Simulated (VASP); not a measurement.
# Zr (R-3m) in VASP: further runs, part 2 of 2

VASP 6.6.1.

**3. Electric field gradients, PBE (equal xy, yz and zx shear strains of +1 %)**

File INCAR:

```
  PREC = Accurate
  ENCUT = 520
  EDIFF = 1E-8
  ISMEAR = -1
  SIGMA = 0.08
  LREAL = False
  LASPH = True
  NELM = 100
  ALGO = Normal
  ISIF = 2
  LWAVE = False
  LCHARG = False
  GGA = PE
  LEFG = True
  NBANDS = 12
```

File KPOINTS:

```
Automatic mesh
0
Gamma
  14 14 14
```

File POSCAR:

```
Zr
1.0
   -1.7919000000      1.8100000000      1.8100000000
    1.8100000000     -1.7919000000      1.8100000000
    1.8100000000      1.8100000000     -1.7919000000
Zr
1
Direct
    0.0000000000      0.0000000000      0.0000000000
```

Potentials or basis: VASP PAW PBE potentials, release 64 (Zr_sv).

Command:

```bash
cat potpaw_PBE.64/Zr_sv/POTCAR > POTCAR
mpirun -np 1 vasp_std > vasp.out
```

OUTCAR:

```text
PREC = Accurate
   ENCUT = 520
   EDIFF = 1E-8
   ISMEAR = -1
   LREAL = False
   LASPH = True
   NELM = 100
   ISIF = 2
   GGA = PE

 ion  position               nearest neighbor table
   1  0.000  0.000  0.000-

  LATTYP: Found a trigonal (rhomboedric) cell.
 ALAT       =     3.1245968716
 COS(alpha) =    -0.3288480252

  Lattice vectors:

 A1 = (  -1.7919000000,   1.8100000000,   1.8100000000)
 A2 = (   1.8100000000,  -1.7919000000,   1.8100000000)
 A3 = (   1.8100000000,   1.8100000000,  -1.7919000000)

Analysis of symmetry for initial positions (statically):
=====================================================================
 Subroutine PRICEL returns:
 Original cell was already a primitive cell.

 Routine SETGRP: Setting up the symmetry group for a
 trigonal (rhombohedral) supercell.

 Subroutine GETGRP returns: Found 12 space group operations
 (whereof 12 operations were pure point group operations)
 out of a pool of 12 trial point group operations.

The static configuration has the point symmetry D_3d.

Analysis of symmetry for dynamics (positions and initial velocities):
=====================================================================
 Subroutine PRICEL returns:
 Original cell was already a primitive cell.

 Routine SETGRP: Setting up the symmetry group for a
 trigonal (rhombohedral) supercell.

 Subroutine GETGRP returns: Found 12 space group operations
 (whereof 12 operations were pure point group operations)
 out of a pool of 12 trial point group operations.

The dynamic configuration has the point symmetry D_3d.
[... 152 lines left out ...]
  band No.  band energies     occupation
      1     -40.0247      2.00000
      2     -17.5800      2.00000
      3     -17.5544      2.00000
      4     -17.5544      2.00000
      5       3.1721      2.00000
      6       9.5549      0.00000
      7       9.5549      0.00000
      8       9.7485      0.00000
      9      12.0465      0.00000
     10      12.0465      0.00000
     11      20.7670      0.00000
     12      20.7670      0.00000
[... 331 lines left out ...]
 k-point    24 :       0.2857    0.1429    0.0000
  band No.  band energies     occupation
      1     -39.9070      2.00000
      2     -18.2749      2.00000
      3     -17.8383      2.00000
      4     -17.6187      2.00000
      5       6.0997      2.00000
      6       8.1059      1.98703
      7       8.6377      0.33162
      8      11.6682      0.00000
      9      12.7147      0.00000
     10      13.7986      0.00000
     11      19.3394      0.00000
     12      20.5296      0.00000

 [... further k-points ...]
[... 5 lines left out ...]
  --------------------------------------------------------------------------------------
  -------------------------------------------------------------------------------------
  Total       -0.4459224     -0.4459224     -0.4459224     -0.0459849     -0.0459849     -0.0459849
  in kB      -30.1235795    -30.1235795    -30.1235795     -3.1064339     -3.1064339     -3.1064339
  external PRESSURE =     -30.1235795 kB  Pullay stress =       0.0000000 kB

 VOLUME and BASIS-vectors are now :
 -----------------------------------------------------------------------------
  energy-cutoff  :      520.00
  volume of cell :       23.72
      direct lattice vectors                 reciprocal lattice vectors
    -1.791900000  1.810000000  1.810000000    -0.002748824  0.274882426  0.274882426
     1.810000000 -1.791900000  1.810000000     0.274882426 -0.002748824  0.274882426
     1.810000000  1.810000000 -1.791900000     0.274882426  0.274882426 -0.002748824

 POSITION                                       TOTAL-FORCE (eV/Angst)
 -----------------------------------------------------------------------------------
      0.00000      0.00000      0.00000         0.000000      0.000000     -0.000000
 -----------------------------------------------------------------------------------
    total drift:                                0.000000      0.000000      0.000000

  FREE ENERGIE OF THE ION-ELECTRON SYSTEM (eV)
  ---------------------------------------------------
  free  energy   TOTEN  =        -8.4466925950 eV

  energy  without entropy=       -8.4056132689  energy(sigma->0) =       -8.42615293

 Electric field gradients (V/A^2)
---------------------------------------------------------------------
 ion       V_xx      V_yy      V_zz      V_xy      V_xz      V_yz
---------------------------------------------------------------------
   1      -0.000    -0.000     0.000    -5.420    -5.420    -5.420
---------------------------------------------------------------------

 Electric field gradients after diagonalization (V/A^2)
 (convention: |V_zz| > |V_xx| > |V_yy|)
----------------------------------------------------------------------
 ion       V_xx      V_yy      V_zz     asymmetry (V_yy - V_xx)/ V_zz
----------------------------------------------------------------------
   1       5.420     5.420   -10.840       0.000
----------------------------------------------------------------------

           NMR quadrupolar parameters

 Cq : quadrupolar parameter    Cq=e*Q*V_zz/h
 eta: asymmetry parameters     (V_yy - V_xx)/ V_zz
 Q  : nuclear electric quadrupole moment in mb (millibarn)
----------------------------------------------------------------------
 ion       Cq(MHz)       eta       Q (mb)
----------------------------------------------------------------------
   1      -0.026       0.000       1.000
----------------------------------------------------------------------
```

OSZICAR:

```text
N       E                     dE             d eps       ncg     rms          rms(c)
DAV:   1     0.868761179184E+02    0.86876E+02   -0.69755E+03  6932   0.995E+02
DAV:   2    -0.572013192307E+01   -0.92596E+02   -0.90130E+02  7988   0.269E+02
DAV:   3    -0.872865113712E+01   -0.30085E+01   -0.29585E+01 10520   0.407E+01
DAV:   4    -0.879006161380E+01   -0.61410E-01   -0.61356E-01  7916   0.550E+00
DAV:   5    -0.879125557195E+01   -0.11940E-02   -0.11939E-02  9964   0.573E-01    0.976E+00
DAV:   6    -0.849717241100E+01    0.29408E+00   -0.38389E-01  7564   0.568E+00    0.382E+00
DAV:   7    -0.844390904928E+01    0.53263E-01   -0.19170E-01  8508   0.383E+00    0.664E-01
DAV:   8    -0.844669584710E+01   -0.27868E-02   -0.11607E-02  8184   0.121E+00    0.101E-01
DAV:   9    -0.844670360483E+01   -0.77577E-05   -0.43096E-04  9092   0.181E-01    0.240E-02
DAV:  10    -0.844669461324E+01    0.89916E-05   -0.20097E-05  8044   0.464E-02    0.108E-02
DAV:  11    -0.844669266892E+01    0.19443E-05   -0.16036E-06  8688   0.136E-02    0.966E-04
DAV:  12    -0.844669261237E+01    0.56551E-07   -0.10281E-07  9584   0.250E-03    0.602E-04
DAV:  13    -0.844669259673E+01    0.15643E-07   -0.29771E-09  4388   0.623E-04    0.327E-04
DAV:  14    -0.844669259500E+01    0.17303E-08   -0.92326E-10  3876   0.392E-04
   1 F= -.84466926E+01 E0= -.84261529E+01  d E =-.410793E-01
```

stdout:

```text
POSCAR found type information on POSCAR Zr
 POSCAR found :  1 types and       1 ions
 scaLAPACK will be used
 LDA part: xc-table for (Slater+PW92), standard interpolation
 POSCAR, INCAR and KPOINTS ok, starting setup
 FFT: planning ... GRIDC
 FFT: planning ... GRID_SOFT
 FFT: planning ... GRID
 WAVECAR not read
 entering main loop
ion   1
```

Wall time 94 s (1 thread of Intel Xeon Platinum 8175M at 2.50GHz (Skylake/Cascade Lake), shared host); peak memory 0.2 GiB.

What came out:

```
Free energy                             : -8.4467 eV
Pressure                                : -3.0 GPa
Band gap on the k mesh                  : zero (bands 6 and 7 overlap by 1.67 eV)
Largest electric field gradient by atom : Zr -10.8 V/Å²
```

Stress tensor (GPa, compression positive):
```
-3.01 -0.31 -0.31
-0.31 -3.01 -0.31
-0.31 -0.31 -3.01
```

Electric field gradients, principal values (V/Å²):
| atom | least | middle | greatest (by size) |
| --- | --- | --- | --- |
| 1 Zr | 5.420 | 5.420 | -10.840 |

Caveat: the cell differs from its parent crystal (equal xy, yz and zx shear strains of +1 %); the cell stands under tension; without QUAD_EFG the Cq values of the log hold for a quadrupole moment of 1 mb, not for the nuclei.

**4. Electric field gradients, PBE (equal xy, yz and zx shear strains of +1 %)**

File INCAR:

```
SYSTEM = Zr
  PREC = Accurate
  ENCUT = 520
  EDIFF = 1E-8
  ISMEAR = -1
  SIGMA = 0.08
  LREAL = .False.
  LASPH = .True.
  NELM = 60
  ALGO = Normal
  ISIF = 2
  LWAVE = .False.
  LCHARG = .False.
  GGA = PE
  LEFG = .True.
  NBANDS = 12
```

File KPOINTS:

```
regular mesh
0
Gamma
  14 14 14
  0 0 0
```

POSCAR is that of step 3.

Potentials or basis: VASP PAW PBE potentials, release 64 (Zr_sv).

Command:

```bash
cat potpaw_PBE.64/Zr_sv/POTCAR > POTCAR
mpirun -np 1 vasp_std > vasp.out
```

OUTCAR:

```text
SYSTEM = Zr
   PREC = Accurate
   ENCUT = 520
   EDIFF = 1E-8
   ISMEAR = -1
   LREAL = .False.
   LASPH = .True.
   NELM = 60
   ISIF = 2
   GGA = PE

 ion  position               nearest neighbor table
   1  0.000  0.000  0.000-

  LATTYP: Found a trigonal (rhomboedric) cell.
 ALAT       =     3.1245968716
 COS(alpha) =    -0.3288480252

  Lattice vectors:

 A1 = (  -1.7919000000,   1.8100000000,   1.8100000000)
 A2 = (   1.8100000000,  -1.7919000000,   1.8100000000)
 A3 = (   1.8100000000,   1.8100000000,  -1.7919000000)

Analysis of symmetry for initial positions (statically):
=====================================================================
 Subroutine PRICEL returns:
 Original cell was already a primitive cell.

 Routine SETGRP: Setting up the symmetry group for a
 trigonal (rhombohedral) supercell.

 Subroutine GETGRP returns: Found 12 space group operations
 (whereof 12 operations were pure point group operations)
 out of a pool of 12 trial point group operations.

The static configuration has the point symmetry D_3d.

Analysis of symmetry for dynamics (positions and initial velocities):
=====================================================================
 Subroutine PRICEL returns:
 Original cell was already a primitive cell.

 Routine SETGRP: Setting up the symmetry group for a
 trigonal (rhombohedral) supercell.

 Subroutine GETGRP returns: Found 12 space group operations
 (whereof 12 operations were pure point group operations)
 out of a pool of 12 trial point group operations.

The dynamic configuration has the point symmetry D_3d.

[... 153 lines left out ...]
      2     -17.5800      2.00000
      3     -17.5544      2.00000
      4     -17.5544      2.00000
      5       3.1721      2.00000
      6       9.5549      0.00000
      7       9.5549      0.00000
      8       9.7485      0.00000
      9      12.0465      0.00000
     10      12.0465      0.00000
     11      20.7670      0.00000
     12      20.7670      0.00000
[... 331 lines left out ...]
 k-point    24 :       0.2857    0.1429    0.0000
  band No.  band energies     occupation
      1     -39.9070      2.00000
      2     -18.2749      2.00000
      3     -17.8383      2.00000
      4     -17.6187      2.00000
      5       6.0997      2.00000
      6       8.1059      1.98703
      7       8.6377      0.33162
      8      11.6682      0.00000
      9      12.7147      0.00000
     10      13.7986      0.00000
     11      19.3394      0.00000
     12      20.5296      0.00000

 [... further k-points ...]
[... 5 lines left out ...]
  --------------------------------------------------------------------------------------
  -------------------------------------------------------------------------------------
  Total       -0.4459224     -0.4459224     -0.4459224     -0.0459849     -0.0459849     -0.0459849
  in kB      -30.1235795    -30.1235795    -30.1235795     -3.1064339     -3.1064339     -3.1064339
  external PRESSURE =     -30.1235795 kB  Pullay stress =       0.0000000 kB

 VOLUME and BASIS-vectors are now :
 -----------------------------------------------------------------------------
  energy-cutoff  :      520.00
  volume of cell :       23.72
      direct lattice vectors                 reciprocal lattice vectors
    -1.791900000  1.810000000  1.810000000    -0.002748824  0.274882426  0.274882426
     1.810000000 -1.791900000  1.810000000     0.274882426 -0.002748824  0.274882426
     1.810000000  1.810000000 -1.791900000     0.274882426  0.274882426 -0.002748824

 POSITION                                       TOTAL-FORCE (eV/Angst)
 -----------------------------------------------------------------------------------
      0.00000      0.00000      0.00000         0.000000      0.000000     -0.000000
 -----------------------------------------------------------------------------------
    total drift:                                0.000000      0.000000      0.000000

  FREE ENERGIE OF THE ION-ELECTRON SYSTEM (eV)
  ---------------------------------------------------
  free  energy   TOTEN  =        -8.4466925950 eV

  energy  without entropy=       -8.4056132689  energy(sigma->0) =       -8.42615293

 Electric field gradients (V/A^2)
---------------------------------------------------------------------
 ion       V_xx      V_yy      V_zz      V_xy      V_xz      V_yz
---------------------------------------------------------------------
   1      -0.000    -0.000     0.000    -5.420    -5.420    -5.420
---------------------------------------------------------------------

 Electric field gradients after diagonalization (V/A^2)
 (convention: |V_zz| > |V_xx| > |V_yy|)
----------------------------------------------------------------------
 ion       V_xx      V_yy      V_zz     asymmetry (V_yy - V_xx)/ V_zz
----------------------------------------------------------------------
   1       5.420     5.420   -10.840       0.000
----------------------------------------------------------------------

           NMR quadrupolar parameters

 Cq : quadrupolar parameter    Cq=e*Q*V_zz/h
 eta: asymmetry parameters     (V_yy - V_xx)/ V_zz
 Q  : nuclear electric quadrupole moment in mb (millibarn)
----------------------------------------------------------------------
 ion       Cq(MHz)       eta       Q (mb)
----------------------------------------------------------------------
   1      -0.026       0.000       1.000
----------------------------------------------------------------------
```

OSZICAR:

```text
N       E                     dE             d eps       ncg     rms          rms(c)
DAV:   1     0.868761179184E+02    0.86876E+02   -0.69755E+03  6932   0.995E+02
DAV:   2    -0.572013192307E+01   -0.92596E+02   -0.90130E+02  7988   0.269E+02
DAV:   3    -0.872865113712E+01   -0.30085E+01   -0.29585E+01 10520   0.407E+01
DAV:   4    -0.879006161380E+01   -0.61410E-01   -0.61356E-01  7916   0.550E+00
DAV:   5    -0.879125557195E+01   -0.11940E-02   -0.11939E-02  9964   0.573E-01    0.976E+00
DAV:   6    -0.849717241100E+01    0.29408E+00   -0.38389E-01  7564   0.568E+00    0.382E+00
DAV:   7    -0.844390904928E+01    0.53263E-01   -0.19170E-01  8508   0.383E+00    0.664E-01
DAV:   8    -0.844669584710E+01   -0.27868E-02   -0.11607E-02  8184   0.121E+00    0.101E-01
DAV:   9    -0.844670360483E+01   -0.77577E-05   -0.43096E-04  9092   0.181E-01    0.240E-02
DAV:  10    -0.844669461324E+01    0.89916E-05   -0.20097E-05  8044   0.464E-02    0.108E-02
DAV:  11    -0.844669266892E+01    0.19443E-05   -0.16036E-06  8688   0.136E-02    0.966E-04
DAV:  12    -0.844669261237E+01    0.56551E-07   -0.10281E-07  9584   0.250E-03    0.602E-04
DAV:  13    -0.844669259673E+01    0.15643E-07   -0.29771E-09  4388   0.623E-04    0.327E-04
DAV:  14    -0.844669259500E+01    0.17303E-08   -0.92326E-10  3876   0.392E-04
   1 F= -.84466926E+01 E0= -.84261529E+01  d E =-.410793E-01
```

stdout:

```text
POSCAR found type information on POSCAR Zr
 POSCAR found :  1 types and       1 ions
 scaLAPACK will be used
 LDA part: xc-table for (Slater+PW92), standard interpolation
 POSCAR, INCAR and KPOINTS ok, starting setup
 FFT: planning ... GRIDC
 FFT: planning ... GRID_SOFT
 FFT: planning ... GRID
 WAVECAR not read
 entering main loop
ion   1
```

Wall time 75 s (1 thread of Intel Xeon Platinum 8175M at 2.50GHz (Skylake/Cascade Lake), shared host); peak memory 0.2 GiB.

Results:

| Item | Value |
| --- | --- |
| Free energy | -8.4467 eV |
| Pressure | -3.0 GPa |
| Band gap on the k mesh | zero (bands 6 and 7 overlap by 1.67 eV) |
| Largest electric field gradient by atom | Zr -10.8 V/Å² |

Electric field gradients, principal values (V/Å²):
```csv
atom,least,middle,greatest (by size)
1 Zr,5.420,5.420,-10.840
```

Caveat: the cell differs from its parent crystal (equal xy, yz and zx shear strains of +1 %); the cell stands under tension; without QUAD_EFG the Cq values of the log hold for a quadrupole moment of 1 mb, not for the nuclei.
